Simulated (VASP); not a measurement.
# BeH2 (Fm-3m) in VASP: a series of runs

BeH2 is run at these levels: PBEsol, PBE-based screened hybrid with 35 % exact exchange; tasks: single point.

Everything below comes from runs of VASP 6.6.1. Logs are shortened: lines on timing, memory, paths and dates and some standing lists are left out, and cuts for length are marked.

### 1 The cell of the first run

It takes space group Fm-3m (No. 225, cubic). Conventional cell: a = 3.950 Å, b = 3.950 Å, c = 3.950 Å, α = 90.00°, β = 90.00°, γ = 90.00°. Within 2.3 Å of Be (site symmetry m-3m) lie 8 H at 1.71 Å. H (site symmetry -43m) has 4 Be at 1.71 Å and 6 H at 1.97 Å within 2.3 Å.

### 2 Single point, PBEsol

Contents of INCAR:

```
ALGO = Normal
EDIFF = 1E-6
ENCUT = 600
GGA = PS
GGA_COMPAT = F
ISIF = 2
ISMEAR = 1
LASPH = T
LCHARG = F
LREAL = F
LWAVE = F
NBANDS = 9
NELM = 120
PREC = Accurate
SIGMA = 0.05
```

Contents of KPOINTS:

```
k-points
0
Gamma
  8 8 8
```

Contents of POSCAR:

```
BeH2
1.0
    0.0000000000      1.9749473532      1.9749473532
    1.9749473532      0.0000000000      1.9749473532
    1.9749473532      1.9749473532      0.0000000000
Be H
1 2
Direct
    0.0000000000      0.0000000000      0.0000000000
    0.2500000000      0.2500000000      0.2500000000
    0.7500000000      0.7500000000      0.7500000000
```

Potentials or basis: VASP PAW PBE potentials, release 64 (Be, H).

Run with:

```
> cat potpaw_PBE.64/Be/POTCAR potpaw_PBE.64/H/POTCAR > POTCAR
> mpirun -np 1 vasp_std > vasp.out
```

OUTCAR:

```text
EDIFF = 1E-6
   ENCUT = 600
   GGA = PS
   ISIF = 2
   ISMEAR = 1
   LASPH = T
   LREAL = F
   NELM = 120
   PREC = Accurate

 ion  position               nearest neighbor table
   1  0.000  0.000  0.000-
   2  0.250  0.250  0.250-
   3  0.750  0.750  0.750-

  LATTYP: Found a face centered cubic cell.
 ALAT       =     3.9498947064

  Lattice vectors:

 A1 = (   0.0000000000,   1.9749473532,   1.9749473532)
 A2 = (   1.9749473532,   0.0000000000,   1.9749473532)
 A3 = (   1.9749473532,   1.9749473532,   0.0000000000)

Analysis of symmetry for initial positions (statically):
=====================================================================
 Subroutine PRICEL returns:
 Original cell was already a primitive cell.

 Routine SETGRP: Setting up the symmetry group for a
 face centered cubic supercell.

 Subroutine GETGRP returns: Found 48 space group operations
 (whereof 48 operations were pure point group operations)
 out of a pool of 48 trial point group operations.

The static configuration has the point symmetry O_h .

Analysis of symmetry for dynamics (positions and initial velocities):
=====================================================================
 Subroutine PRICEL returns:
 Original cell was already a primitive cell.

 Routine SETGRP: Setting up the symmetry group for a
 face centered cubic supercell.

 Subroutine GETGRP returns: Found 48 space group operations
 (whereof 48 operations were pure point group operations)
 out of a pool of 48 trial point group operations.

The dynamic configuration has the point symmetry O_h .

 Subroutine INISYM returns: Found 48 space group operations
 (whereof 48 operations are pure point group operations),
 and found     1 'primitive' translations

----------------------------------------------------------------------------------------

                                     Primitive cell

  volume of cell :      15.4062

  direct lattice vectors                    reciprocal lattice vectors
     0.000000000  1.974947353  1.974947353    -0.253171306  0.253171306  0.253171306
     1.974947353  0.000000000  1.974947353     0.253171306 -0.253171306  0.253171306
     1.974947353  1.974947353  0.000000000     0.253171306  0.253171306 -0.253171306

  length of vectors
     2.792997332  2.792997332  2.792997332     0.438505564  0.438505564  0.438505564

  position of ions in fractional coordinates (direct lattice)
     0.000000000  0.000000000  0.000000000
     0.250000000  0.250000000  0.250000000
     0.750000000  0.750000000  0.750000000

  ion indices of the primitive-cell ions
   primitive index   ion index
                 1           1
                 2           2
                 3           3

----------------------------------------------------------------------------------------

 KPOINTS: k-points

Automatic generation of k-mesh.
 Grid dimensions read from file:
 generate k-points for:    8    8    8

 Generating k-lattice:

  Cartesian coordinates                     Fractional coordinates (reciprocal lattice)
    -0.031646413  0.031646413  0.031646413     0.125000000  0.000000000  0.000000000
     0.031646413 -0.031646413  0.031646413     0.000000000  0.125000000  0.000000000
     0.031646413  0.031646413 -0.031646413     0.000000000  0.000000000  0.125000000

  Length of vectors
     0.054813196  0.054813196  0.054813196

  Shift w.r.t. Gamma in fractional coordinates (k-lattice)
     0.000000000  0.000000000  0.000000000

 Subroutine IBZKPT returns following result:
 ===========================================

 Found     29 irreducible k-points:

 Following reciprocal coordinates:
            Coordinates               Weight
  0.000000  0.000000  0.000000      1.000000
  0.125000  0.000000  0.000000      8.000000
  0.250000  0.000000  0.000000      8.000000
  0.375000  0.000000  0.000000      8.000000
  0.500000  0.000000  0.000000      4.000000
  0.125000  0.125000  0.000000      6.000000
[... 16 lines left out ...]
  0.500000  0.250000  0.125000     48.000000
 -0.375000  0.250000  0.125000     24.000000
 [... further k-points ...]
   k-points           NKPTS =     29   k-points in BZ     NKDIM =     29   number of bands    NBANDS=      9
   number of dos      NEDOS =    301   number of ions     NIONS =      3
   total plane-waves  NPLWV =  13824
   dimension x,y,z NGX =    24 NGY =   24 NGZ =   24
   dimension x,y,z NGXF=    48 NGYF=   48 NGZF=   48
   ions per type =               1   2
   NGX,Y,Z   is equivalent  to a cutoff of  14.29, 14.29, 14.29 a.u.
   NGXF,Y,Z  is equivalent  to a cutoff of  28.57, 28.57, 28.57 a.u.
 SYSTEM =  unknown system
   PREC   = accura    normal or accurate (medium, high low for compatibility)
   ISTART =      0    job   : 0-new  1-cont  2-samecut
   ICHARG =      2    charge: 1-file 2-atom 10-const
   ISPIN  =      1    spin polarized calculation?
   LNONCOLLINEAR =      F non collinear calculations
   LSORBIT =      F    spin-orbit coupling
   LASPH  =      T    aspherical Exc in radial PAW
   ENCUT  =  600.0 eV  44.10 Ry    6.64 a.u.   5.58  5.58  5.58*2*pi/ulx,y,z
   NELM   =    120;   NELMIN=  2; NELMDL= -5     # of ELM steps
   EDIFF  = 0.1E-05   stopping-criterion for ELM
   LREAL  =      F    real-space projection
[... 7 lines left out ...]
   TEBEG  =    0.0;   TEEND  =   0.0 temperature during run
   PSTRESS=    0.0 pullay stress
   NELECT =       4.0000    total number of electrons
   NUPDOWN=      -1.0000    fix difference up-down
   EMIN   =  10.00;   EMAX   =-10.00  energy-range for DOS
   EFERMI =   0.00;   METHOD = LEGACY
   ISMEAR =     1;   SIGMA  =   0.05  broadening in eV -4-tet -1-fermi 0-gaus
   EFERMI_NEDOS =   21; number of points for ismear=-14 and -15
   IALGO  =     38    algorithm
   IMIX   =      4    mixing-type and parameters
     AMIX     =   0.40;   BMIX     =  1.00
     AMIX_MAG =   1.60;   BMIX_MAG =  1.00
  volume/ion in A,a.u.               =       5.14        34.66
  Fermi-wavevector in a.u.,A,eV,Ry     =   1.044390  1.973611 14.840557  1.090750
  Thomas-Fermi vector in A             =   2.179140
   LORBIT       =      0    0 simple, 1 ext, 2 COOP (PROOUT), +10 PAW based schemes
   GGA     = PS    functional components
   LHFCALC =     F    Hartree Fock is set to
   AEXX    =    0.0000 exact exchange contribution
   IVDW    =     0    specifies the selected vdW correction
   LEPSILON=     F    determine dielectric tensor
   LRPA    =     F    only Hartree local field effects (RPA)
 non-spin polarized calculation
 Methfessel and Paxton  Order N= 1 SIGMA  =   0.05
  energy-cutoff  :      600.00
  volume of cell :       15.41
 maximum number of plane-waves:       531
 NGX is ok and might be reduce to    24
   NGX = 11   NGY = 11   NGZ = 11

 number of electron       3.9999999 magnetization

 Free energy of the ion-electron system (eV)
  ---------------------------------------------------
  ext. energy  EPLUGINS =         0.00000000
  ---------------------------------------------------
  free energy    TOTEN  =        -9.41227571 eV

  energy without entropy =       -9.41242458  energy(sigma->0) =       -9.41232534

 E-fermi :   5.2038     XC(G=0): -10.2650

 val. band max:        5.1620722692   @ k =   0.5000   0.3750   0.0000
 cond. band min:       5.7010462320   @ k =   0.2500   0.1250   0.0000
 fundamental gap:      0.5389739628
 Fermi energy:         5.2038068639

 k-point     1 :       0.0000    0.0000    0.0000
  band No.  band energies     occupation
      1      -8.6885      2.00000
      2       9.3448      0.00000
      3      14.7157      0.00000
      4      14.7157      0.00000
      5      14.7157      0.00000
      6      20.2215      0.00000
      7      20.2215      0.00000
      8      20.2215      0.00000
      9      25.1136      0.00000

 k-point     2 :       0.1250    0.0000    0.0000
  band No.  band energies     occupation
      1      -8.3178      2.00000
      2       8.0202      0.00000
      3      13.3597      0.00000
      4      14.1619      0.00000
      5      14.1619      0.00000
      6      21.1317      0.00000
      7      21.1317      0.00000
      8      22.3889      0.00000
      9      24.1779      0.00000

 k-point     3 :       0.2500    0.0000    0.0000
  band No.  band energies     occupation
      1      -7.2064      2.00000
      2       4.4423      2.00000
      3      13.2946      0.00000
      4      13.2946      0.00000
      5      13.3965      0.00000
      6      19.8886      0.00000
      7      21.3078      0.00000
      8      21.3078      0.00000
      9      26.7510      0.00000

 k-point     4 :       0.3750    0.0000    0.0000
  band No.  band energies     occupation
      1      -5.3660      2.00000
      2       0.6475      2.00000
      3      12.7353      0.00000
      4      12.7353      0.00000
      5      14.4825      0.00000
      6      17.6986      0.00000
      7      20.0175      0.00000
      8      20.0175      0.00000
      9      27.9296      0.00000
[... 205 lines left out ...]
 k-point    22 :       0.3750    0.2500    0.1250
  band No.  band energies     occupation
      1      -6.2574      2.00000
      2       3.8889      2.00000
      3       9.2690      0.00000
      4      11.7944      0.00000
      5      13.3366      0.00000
      6      17.3381      0.00000
      7      23.2010      0.00000
      8      24.9992      0.00000
      9      27.8657      0.00000

 k-point    23 :       0.5000    0.2500    0.1250
  band No.  band energies     occupation
      1      -4.4708      2.00000
      2       1.0088      2.00000
      3       8.3565      0.00000
      4       9.9571      0.00000
      5      14.5841      0.00000
      6      17.0502      0.00000
      7      22.5579      0.00000
      8      25.4133      0.00000
      9      28.0405      0.00000

 k-point    24 :      -0.3750    0.2500    0.1250
  band No.  band energies     occupation
      1      -2.3596      2.00000
      2      -1.6009      2.00000
      3       8.6554      0.00000
      4       8.7924      0.00000
      5      15.0363      0.00000
      6      17.0605      0.00000
      7      23.1118      0.00000
      8      23.9097      0.00000
      9      28.8558      0.00000

 [... further k-points ...]
[... 5 lines left out ...]
  --------------------------------------------------------------------------------------
  -------------------------------------------------------------------------------------
  Total       -0.0914480     -0.0914480     -0.0914480      0.0000000     -0.0000000      0.0000000
  in kB       -9.5101725     -9.5101725     -9.5101725      0.0000000     -0.0000000      0.0000000
  external PRESSURE =      -9.5101725 kB  Pullay stress =       0.0000000 kB

 VOLUME and BASIS-vectors are now :
 -----------------------------------------------------------------------------
  energy-cutoff  :      600.00
  volume of cell :       15.41
      direct lattice vectors                 reciprocal lattice vectors
     0.000000000  1.974947353  1.974947353    -0.253171306  0.253171306  0.253171306
     1.974947353  0.000000000  1.974947353     0.253171306 -0.253171306  0.253171306
     1.974947353  1.974947353  0.000000000     0.253171306  0.253171306 -0.253171306

 POSITION                                       TOTAL-FORCE (eV/Angst)
 -----------------------------------------------------------------------------------
      0.00000      0.00000      0.00000         0.000000     -0.000000      0.000000
      0.98747      0.98747      0.98747         0.000000     -0.000000      0.000000
      2.96242      2.96242      2.96242        -0.000000      0.000000     -0.000000
 -----------------------------------------------------------------------------------
    total drift:                                0.000000      0.000000      0.000000

  FREE ENERGIE OF THE ION-ELECTRON SYSTEM (eV)
  ---------------------------------------------------
  free  energy   TOTEN  =        -9.4122757142 eV

  energy  without entropy=       -9.4124245816  energy(sigma->0) =       -9.41232534
```

Wall time 5.3 s (1 thread of Intel Xeon 8481C, shared host); peak memory 0.13 GiB.

Results:

- Free energy: -9.4123 eV
- Pressure: -1.0 GPa
- Band gap on the k mesh: zero (bands 2 and 3 overlap by 5.10 eV)

Levels at points of the mesh, in eV from the Fermi level:
| k point | band 1 | band 2 | band 3 | band 4 | band 5 | band 6 | band 7 |
| --- | --- | --- | --- | --- | --- | --- | --- |
| (0.00, 0.00, 0.00) | -13.89 | 4.14 | 9.51 | 9.51 | 9.51 | 15.02 | 15.02 |
| (0.50, 0.00, 0.00) | -8.48 | -7.34 | 7.35 | 7.35 | 10.69 | 10.81 | 14.26 |
| (0.50, 0.50, 0.00) | -8.35 | -1.08 | -0.96 | 3.13 | 3.13 | 10.62 | 20.08 |

Caveat: the structure was generated, so it needn't be the stable form of BeH2; the PAW data sets were made with another functional, which shifts forces and pressure a little.

[end of part 1 of 2]

The gap in the log of VASP goes by the Fermi energy; the results here count the filled bands.